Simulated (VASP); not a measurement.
# Si (Fm-3m) in VASP: further runs

The runs below take Si through single point, with r2SCAN.

Everything below comes from runs of VASP 6.6.1. Logs are shortened: lines on timing, memory, paths and dates and some standing lists are left out, and cuts for length are marked.

### Step 1. The cell of the first run

It takes space group Fm-3m (No. 225, cubic). The conventional cell has a = 3.697 Å, b = 3.697 Å, c = 3.697 Å, α = 90.00°, β = 90.00°, γ = 90.00°. Si (site symmetry m-3m) has 12 Si at 2.61 Å within 3.4 Å.

### Step 2. Single point, r2SCAN (volume scaled by 0.92)

Input file POSCAR:

```
Si
1.0
    0.0000000000      1.8484233989      1.8484233989
    1.8484233989      0.0000000000      1.8484233989
    1.8484233989      1.8484233989      0.0000000000
Si
1
Direct
    0.0000000000      0.0000000000      0.0000000000
```

Input file INCAR.step1:

```
ALGO = Normal
EDIFF = 1E-4
ENCUT = 520
GGA = PE
ISMEAR = -1
LASPH = T
LCHARG = F
LREAL = F
LWAVE = T
NBANDS = 8
NELM = 80
PREC = Accurate
SIGMA = 0.1
```

Input file INCAR.step2:

```
ALGO = Normal
EDIFF = 1E-7
ENCUT = 520
ISIF = 2
ISMEAR = -1
ISTART = 1
LASPH = T
LCHARG = T
LELF = T
LMIXTAU = T
LREAL = F
LVHAR = T
LWAVE = F
METAGGA = R2SCAN
NBANDS = 8
NELM = 80
PREC = Accurate
SIGMA = 0.1
```

Input file KPOINTS:

```
k-points
0
Gamma
  16 16 16
```

Potentials or basis: VASP PAW PBE potentials, release 64 (Si).

Launch:

```console
$ cat potpaw_PBE.64/Si/POTCAR > POTCAR
$ cp INCAR.step1 INCAR
$ mpirun -np 1 vasp_std > vasp.out
$ cp INCAR.step2 INCAR
$ mpirun -np 1 vasp_std > vasp.out
```

OUTCAR:

```text
EDIFF = 1E-7
   ENCUT = 520
   ISIF = 2
   ISMEAR = -1
   ISTART = 1
   LASPH = T
   LREAL = F
   METAGGA = R2SCAN
   NELM = 80
   PREC = Accurate

 ion  position               nearest neighbor table
   1  0.000  0.000  0.000-

  LATTYP: Found a face centered cubic cell.
 ALAT       =     3.6968467978

  Lattice vectors:

 A1 = (   0.0000000000,   1.8484233989,   1.8484233989)
 A2 = (   1.8484233989,   0.0000000000,   1.8484233989)
 A3 = (   1.8484233989,   1.8484233989,   0.0000000000)

Analysis of symmetry for initial positions (statically):
=====================================================================
 Subroutine PRICEL returns:
 Original cell was already a primitive cell.

 Routine SETGRP: Setting up the symmetry group for a
 face centered cubic supercell.

 Subroutine GETGRP returns: Found 48 space group operations
 (whereof 48 operations were pure point group operations)
 out of a pool of 48 trial point group operations.

The static configuration has the point symmetry O_h .

Analysis of symmetry for dynamics (positions and initial velocities):
=====================================================================
 Subroutine PRICEL returns:
 Original cell was already a primitive cell.

 Routine SETGRP: Setting up the symmetry group for a
 face centered cubic supercell.

 Subroutine GETGRP returns: Found 48 space group operations
 (whereof 48 operations were pure point group operations)
 out of a pool of 48 trial point group operations.

The dynamic configuration has the point symmetry O_h .

 Subroutine INISYM returns: Found 48 space group operations
 (whereof 48 operations are pure point group operations),
 and found     1 'primitive' translations

----------------------------------------------------------------------------------------

                                     Primitive cell

  volume of cell :      12.6309

  direct lattice vectors                    reciprocal lattice vectors
     0.000000000  1.848423399  1.848423399    -0.270500796  0.270500796  0.270500796
     1.848423399  0.000000000  1.848423399     0.270500796 -0.270500796  0.270500796
     1.848423399  1.848423399  0.000000000     0.270500796  0.270500796 -0.270500796

  length of vectors
     2.614065440  2.614065440  2.614065440     0.468521121  0.468521121  0.468521121

  position of ions in fractional coordinates (direct lattice)
     0.000000000  0.000000000  0.000000000

  ion indices of the primitive-cell ions
   primitive index   ion index
                 1           1

----------------------------------------------------------------------------------------

 KPOINTS: k-points

Automatic generation of k-mesh.
 Grid dimensions read from file:
 generate k-points for:   16   16   16

 Generating k-lattice:

  Cartesian coordinates                     Fractional coordinates (reciprocal lattice)
    -0.016906300  0.016906300  0.016906300     0.062500000  0.000000000  0.000000000
     0.016906300 -0.016906300  0.016906300     0.000000000  0.062500000  0.000000000
     0.016906300  0.016906300 -0.016906300     0.000000000  0.000000000  0.062500000

  Length of vectors
     0.029282570  0.029282570  0.029282570

  Shift w.r.t. Gamma in fractional coordinates (k-lattice)
     0.000000000  0.000000000  0.000000000

 Subroutine IBZKPT returns following result:
 ===========================================

 Found    145 irreducible k-points:

 Following reciprocal coordinates:
            Coordinates               Weight
  0.000000  0.000000  0.000000      1.000000
  0.062500  0.000000  0.000000      8.000000
  0.125000  0.000000  0.000000      8.000000
  0.187500  0.000000  0.000000      8.000000
  0.250000  0.000000  0.000000      8.000000
  0.312500  0.000000  0.000000      8.000000
[... 16 lines left out ...]
 -0.125000  0.062500  0.000000     24.000000
 -0.062500  0.062500  0.000000     12.000000
 [... further k-points ...]
   k-points           NKPTS =    145   k-points in BZ     NKDIM =    145   number of bands    NBANDS=      8
   number of dos      NEDOS =    301   number of ions     NIONS =      1
   total plane-waves  NPLWV =   8000
   dimension x,y,z NGX =    20 NGY =   20 NGZ =   20
   dimension x,y,z NGXF=    40 NGYF=   40 NGZF=   40
   ions per type =               1
   NGX,Y,Z   is equivalent  to a cutoff of  12.72, 12.72, 12.72 a.u.
   NGXF,Y,Z  is equivalent  to a cutoff of  25.44, 25.44, 25.44 a.u.
 SYSTEM =  unknown system
   PREC   = accura    normal or accurate (medium, high low for compatibility)
   ISTART =      1    job   : 0-new  1-cont  2-samecut
   ICHARG =      0    charge: 1-file 2-atom 10-const
   ISPIN  =      1    spin polarized calculation?
   LNONCOLLINEAR =      F non collinear calculations
   LSORBIT =      F    spin-orbit coupling
   LASPH  =      T    aspherical Exc in radial PAW
   ENCUT  =  520.0 eV  38.22 Ry    6.18 a.u.   4.86  4.86  4.86*2*pi/ulx,y,z
   NELM   =     80;   NELMIN=  2; NELMDL=  0     # of ELM steps
   EDIFF  = 0.1E-06   stopping-criterion for ELM
   LREAL  =      F    real-space projection
   EDIFFG = 0.1E-05   stopping-criterion for IOM
   NSW    =      0    number of steps for IOM
   IBRION =     -1    ionic relax: 0-MD 1-quasi-New 2-CG
   NFREE  =      0    steps in history (QN), initial steepest desc. (CG)
   ISIF   =      2    stress and relaxation
   ISYM   =      2    0-nonsym 1-usesym 2-fastsym
   POTIM  = 0.5000    time-step for ionic-motion
   TEBEG  =    0.0;   TEEND  =   0.0 temperature during run
   PSTRESS=    0.0 pullay stress
   NELECT =       4.0000    total number of electrons
   NUPDOWN=      -1.0000    fix difference up-down
   EMIN   =  10.00;   EMAX   =-10.00  energy-range for DOS
   EFERMI =   0.00;   METHOD = LEGACY
   ISMEAR =    -1;   SIGMA  =   0.10  broadening in eV -4-tet -1-fermi 0-gaus
   EFERMI_NEDOS =   21; number of points for ismear=-14 and -15
   IALGO  =     38    algorithm
   IMIX   =      4    mixing-type and parameters
     AMIX     =   0.40;   BMIX     =  1.00
     AMIX_MAG =   1.60;   BMIX_MAG =  1.00
  volume/ion in A,a.u.               =      12.63        85.24
  Fermi-wavevector in a.u.,A,eV,Ry     =   1.115878  2.108704 16.941752  1.245184
  Thomas-Fermi vector in A             =   2.252487
   LORBIT       =      0    0 simple, 1 ext, 2 COOP (PROOUT), +10 PAW based schemes
   METAGGA = R2SCAN    functional components
   LHFCALC =     F    Hartree Fock is set to
   AEXX    =    0.0000 exact exchange contribution
   IVDW    =     0    specifies the selected vdW correction
   LEPSILON=     F    determine dielectric tensor
   LRPA    =     F    only Hartree local field effects (RPA)
 non-spin polarized calculation
  energy-cutoff  :      520.00
  volume of cell :       12.63
 maximum number of plane-waves:       349
   NGX =  9   NGY =  9   NGZ =  9

 number of electron       4.0000000 magnetization

 Free energy of the ion-electron system (eV)
  ---------------------------------------------------
  ext. energy  EPLUGINS =         0.00000000
  ---------------------------------------------------
  free energy    TOTEN  =        -7.99987269 eV

  energy without entropy =       -7.98600163  energy(sigma->0) =       -7.99293716

 E-fermi :  12.1658     XC(G=0): -12.5859

 val. band max:       12.1582562960   @ k =  -0.3125   0.2500   0.0000
 cond. band min:      12.1743715192   @ k =  -0.3125   0.3750   0.1875
 fundamental gap:      0.0161152232
 Fermi energy:        12.1658138638

 k-point     1 :       0.0000    0.0000    0.0000
  band No.  band energies     occupation
      1      -4.6440      2.00000
      2      25.3075      0.00000
      3      25.3075      0.00000
      4      25.3076      0.00000
      5      25.9672      0.00000
      6      25.9672      0.00000
      7      25.9672      0.00000
      8      31.1117      0.00000

 k-point     2 :       0.0625    0.0000    0.0000
  band No.  band energies     occupation
      1      -4.5117      2.00000
      2      22.7942      0.00000
      3      24.5224      0.00000
      4      24.5224      0.00000
      5      26.9335      0.00000
      6      26.9335      0.00000
      7      27.2819      0.00000
      8      32.2677      0.00000

 k-point     3 :       0.1250    0.0000    0.0000
  band No.  band energies     occupation
      1      -4.1152      2.00000
      2      19.6707      0.00000
      3      23.6859      0.00000
      4      23.6859      0.00000
      5      27.6157      0.00000
      6      28.1999      0.00000
      7      28.1999      0.00000
      8      31.5251      0.00000

 k-point     4 :       0.1875    0.0000    0.0000
  band No.  band energies     occupation
      1      -3.4559      2.00000
      2      16.5651      0.00000
      3      23.0533      0.00000
      4      23.0533      0.00000
      5      27.5533      0.00000
      6      28.5796      0.00000
      7      28.5796      0.00000
      8      31.2709      0.00000

 k-point     5 :       0.2500    0.0000    0.0000
  band No.  band energies     occupation
      1      -2.5365      2.00000
      2      13.5903      0.00000
      3      22.6371      0.00000
      4      22.6371      0.00000
      5      27.4610      0.00000
      6      27.5082      0.00000
      7      27.5082      0.00000
      8      32.7673      0.00000
[... 177 lines left out ...]
 k-point    22 :      -0.1875    0.0625    0.0000
  band No.  band energies     occupation
      1      -3.0614      2.00000
      2      15.6411      0.00000
      3      20.6160      0.00000
      4      24.4765      0.00000
      5      27.0040      0.00000
      6      28.2183      0.00000
      7      28.9779      0.00000
      8      30.1596      0.00000

 k-point    23 :      -0.1250    0.0625    0.0000
  band No.  band energies     occupation
      1      -3.8073      2.00000
      2      18.6749      0.00000
      3      21.1926      0.00000
      4      25.0743      0.00000
      5      27.1282      0.00000
      6      28.1838      0.00000
      7      29.5876      0.00000
      8      29.8505      0.00000

 k-point    24 :      -0.0625    0.0625    0.0000
  band No.  band energies     occupation
      1      -4.2913      2.00000
      2      21.5384      0.00000
      3      22.1848      0.00000
      4      25.6504      0.00000
      5      26.1111      0.00000
      6      27.8158      0.00000
      7      28.6188      0.00000
      8      31.2304      0.00000

 [... further k-points ...]
[... 5 lines left out ...]
  --------------------------------------------------------------------------------------
  -------------------------------------------------------------------------------------
  Total        0.7370756      0.7370756      0.7370756      0.0000000      0.0000000      0.0000000
  in kB       93.4949742     93.4949742     93.4949742      0.0000000      0.0000000      0.0000000
  external PRESSURE =      93.4949742 kB  Pullay stress =       0.0000000 kB

 VOLUME and BASIS-vectors are now :
 -----------------------------------------------------------------------------
  energy-cutoff  :      520.00
  volume of cell :       12.63
      direct lattice vectors                 reciprocal lattice vectors
     0.000000000  1.848423399  1.848423399    -0.270500796  0.270500796  0.270500796
     1.848423399  0.000000000  1.848423399     0.270500796 -0.270500796  0.270500796
     1.848423399  1.848423399  0.000000000     0.270500796  0.270500796 -0.270500796

 POSITION                                       TOTAL-FORCE (eV/Angst)
 -----------------------------------------------------------------------------------
      0.00000      0.00000      0.00000        -0.000000      0.000000      0.000000
 -----------------------------------------------------------------------------------
    total drift:                                0.000000      0.000000      0.000000

  FREE ENERGIE OF THE ION-ELECTRON SYSTEM (eV)
  ---------------------------------------------------
  free  energy   TOTEN  =        -7.9998726919 eV

  energy  without entropy=       -7.9860016269  energy(sigma->0) =       -7.99293716
```

It took 22 s on 1 thread of Intel Xeon 6975P-C (Granite Rapids), shared host; peak memory 0.12 GiB.

Results:

| Quantity | Value |
| --- | --- |
| Free energy | -7.9999 eV |
| Pressure | 9.3 GPa |
| Band gap on the k mesh | zero (band 2 reaches 25.31 eV, above the bottom of band 3 at 8.68 eV) |

Caveat: the PAW data sets were made with another functional, which shifts forces and pressure a little.

### Step 3. Single point, r2SCAN (volume scaled by 0.96)

Input file POSCAR:

```
Si
1.0
    0.0000000000      1.8748330156      1.8748330156
    1.8748330156      0.0000000000      1.8748330156
    1.8748330156      1.8748330156      0.0000000000
Si
1
Direct
    0.0000000000      0.0000000000      0.0000000000
```

Input file INCAR.step1:

```
SYSTEM = Si
PREC = Accurate
ENCUT = 520
ISMEAR = -1
SIGMA = 0.1
LREAL = .False.
LASPH = .True.
NELM = 100
NBANDS = 8
GGA = PE
ALGO = Normal
EDIFF = 1E-4
LWAVE = .True.
LCHARG = .False.
```

Input file INCAR.step2:

```
SYSTEM = Si
PREC = Accurate
ENCUT = 520
EDIFF = 1E-6
ISMEAR = -1
SIGMA = 0.1
LREAL = .False.
LASPH = .True.
NELM = 100
ALGO = Normal
ISIF = 2
LWAVE = .False.
LCHARG = .True.
METAGGA = R2SCAN
LMIXTAU = .True.
LELF = .True.
LVHAR = .True.
NBANDS = 8
ISTART = 1
```

Input file KPOINTS:

```
Automatic mesh
0
Gamma
  16 16 16
  0 0 0
```

Potentials or basis: VASP PAW PBE potentials, release 64 (Si).

Launch:

```console
$ cat potpaw_PBE.64/Si/POTCAR > POTCAR
$ cp INCAR.step1 INCAR
$ mpirun -np 1 vasp_std > vasp.out
$ cp INCAR.step2 INCAR
$ mpirun -np 1 vasp_std > vasp.out
```

Wall time 22 s (1 thread of Intel Xeon 6975P-C (Granite Rapids), shared host); peak memory 0.12 GiB.

It converged, with:

* Free energy: -8.0233 eV
* Pressure: 4.5 GPa
* Band gap on the k mesh: zero (band 2 reaches 24.51 eV, above the bottom of band 3 at 8.08 eV)

Levels at points of the mesh, in eV from the Fermi level:
```
           k point  band 1  band 2  band 3  band 4  band 5  band 6
(0.00, 0.00, 0.00)  -16.36   12.97   12.97   12.97   13.20   13.20
(0.50, 0.00, 0.00)   -8.35   -8.20   10.12   10.12   11.69   11.69
(0.50, 0.50, 0.00)   -6.34   -4.79    3.66    3.66    4.31    8.03
```

Caveat: the PAW data sets were made with another functional, which shifts forces and pressure a little.

(Continued in part 2 of 2.)
